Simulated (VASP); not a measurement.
WS2: relaxation of cell and atoms with PBEsol

WS2:

```
W S
1.0
     5.51626    0.00000    0.00000
     0.00000    5.62432    0.00000
     0.00000    0.00000    3.67316
W S
2 4
Direct
  0.50000 0.50000 0.50000
  0.00000 0.00000 0.00000
  0.78583 0.17982 0.50000
  0.21417 0.82018 0.50000
  0.28583 0.32018 0.00000
  0.71417 0.67982 0.00000
```

```json
{"Program": "VASP 6.6.1", "Task": "relaxation of cell and atoms", "Functional": "PBEsol", "Potentials or basis": "VASP PAW PBE potentials, release 64 (W_sv, S)", "Cutoff": "600 eV", "k mesh": "4 × 4 × 6", "Occupations": "fermi-dirac, width 0.03 eV", "Spin": "no spin polarisation", "Dipole correction": "no", "Further INCAR settings": "ALGO = Normal; EDIFF = 1e-07; IBRION = 2; EDIFFG = -0.01; NSW = 100; ISIF = 3"}
```

The relaxed volume is 16.35 Å³/atom and the relaxed cell is a = 5.278 Å, b = 5.974 Å, c = 3.111 Å, α = 90.00°, β = 90.00°, γ = 90.00°. The space group after relaxing (to 0.1 Å) is Pnnm (No. 58), the energy gained by relaxing is 211.6 meV/atom and the ionic steps are 37. The pressure after relaxing is 0.0 GPa and the largest force after relaxing is 0.007 eV/Å. The band gap on the k mesh is zero (bands 26 and 27 overlap by 0.15 eV).

Forces on the atoms (eV/Å):
```
W    0.000  0.000  0.000
W    0.000  0.000  0.000
S    0.006 -0.004  0.000
S   -0.006  0.004  0.000
S    0.006  0.004  0.000
S   -0.006 -0.004  0.000
```

The path:
```
step  energy change (eV)  largest force (eV/Å)  pressure (GPa)  volume (Å³)
   1              0.0000                0.6068           -4.50       113.96
   2             -0.3333                1.3347            7.94       105.23
   3             -0.3349                1.2890            7.16       105.69
   4             -0.5845                1.1386            6.11       105.67
   5             -0.8925                0.5080            3.85       105.04
   6             -0.9007                0.5587            4.00       105.15
   7             -0.9523                0.1477           -0.77       107.94
   8             -0.9524                0.1660           -0.53       107.79
   9             -0.9555                0.1237           -0.18       107.50
  10             -0.9564                0.1121            0.18       107.21
  11             -0.9582                0.1155            0.08       107.22
  12             -0.9628                0.1442           -0.23       107.27
  13             -0.9694                0.2364           -0.87       107.36
  14             -0.9730                0.4262           -2.20       107.54
  15             -0.9733                0.4273           -2.20       107.52
  16             -0.9743                0.4306           -2.19       107.48
  17             -0.9763                0.4370           -2.19       107.41
  18             -0.9805                0.4491           -2.19       107.25
  19             -0.9891                0.4710           -2.21       106.94
  20             -1.0081                0.5080           -2.34       106.31
  21             -1.0422                0.5784           -2.80       105.05
  22             -1.0212                0.7004           -4.31       102.52
  23             -1.0547                0.5997           -3.16       104.28
  24             -1.0912                0.5490           -2.06       102.84
  25             -1.1379                0.4157            0.42        99.69
  26             -1.0669                0.0199            5.25        93.56
  27             -1.1451                0.3350            1.39        98.67
  28             -1.1906                0.3132            1.11        98.23
  29             -1.2552                0.2201            0.29        96.88
  30             -1.2552                0.2208            0.32        96.94
  31             -1.2604                0.1480            0.18        97.20
  32             -1.2647                0.0378           -0.11        97.86
  33             -1.2686                0.0266           -0.05        98.06
  34             -1.2691                0.0234           -0.01        98.16
  35             -1.2694                0.0031           -0.02        98.14
  36             -1.2694                0.0163           -0.02        98.12
  37             -1.2695                0.0072            0.03        98.10
```

Final structure:
```
W S
1.0
     5.27837    0.00000    0.00000
     0.00000    5.97417    0.00000
     0.00000    0.00000    3.11083
W S
2 4
Cartesian
  2.6392 2.9871 1.5554
  0.0000 0.0000 0.0000
  3.6817 0.8590 1.5554
  1.5967 5.1152 1.5554
  1.0425 2.1281 0.0000
  4.2359 3.8460 0.0000
```

Levels at points of the mesh, in eV from the Fermi level:
```
           k point  band 22  band 23  band 24  band 25  band 26  band 27  band 28  band 29  band 30  band 31
(0.00, 0.00, 0.00)    -1.75    -1.37    -0.38    -0.35    -0.30    -0.01     0.20     0.56     0.92     4.25
(0.50, 0.00, 0.00)    -1.84    -1.41    -1.41    -1.31    -1.31     1.67     1.67     1.86     1.86     3.62
(0.00, 0.50, 0.00)    -1.81    -1.72    -1.72    -1.01    -1.01     1.59     1.59     1.76     1.76     3.59
(0.50, 0.50, 0.00)    -2.86    -2.04    -2.04    -0.54    -0.54     0.42     0.42     2.42     2.42     4.56
(0.00, 0.00, 0.50)    -4.47    -2.26    -2.26    -0.08    -0.08     1.86     1.86     2.77     2.77     3.07
(0.50, 0.00, 0.50)    -3.69    -1.17    -1.17    -0.31    -0.31    -0.05    -0.05     3.07     3.07     4.24
(0.00, 0.50, 0.50)    -2.87    -2.86    -2.86    -1.58    -1.58     1.65     1.65     3.20     3.20     3.81
(0.50, 0.50, 0.50)    -2.87    -2.03    -2.03    -0.39    -0.39     0.89     0.89     2.94     2.94     3.78
```

Run time: 27 min on 1 thread of Intel(R) Xeon(R) 6975P-C (Granite Rapids) (shared host), peak memory 0.34 GiB.

Caveat: a cell axis changed by over 15 % at a fixed basis, so the end point is rough; the PAW data sets were made with another functional, which shifts forces and pressure a little; spin-orbit coupling is left out, which moves the levels of the heavy elements.
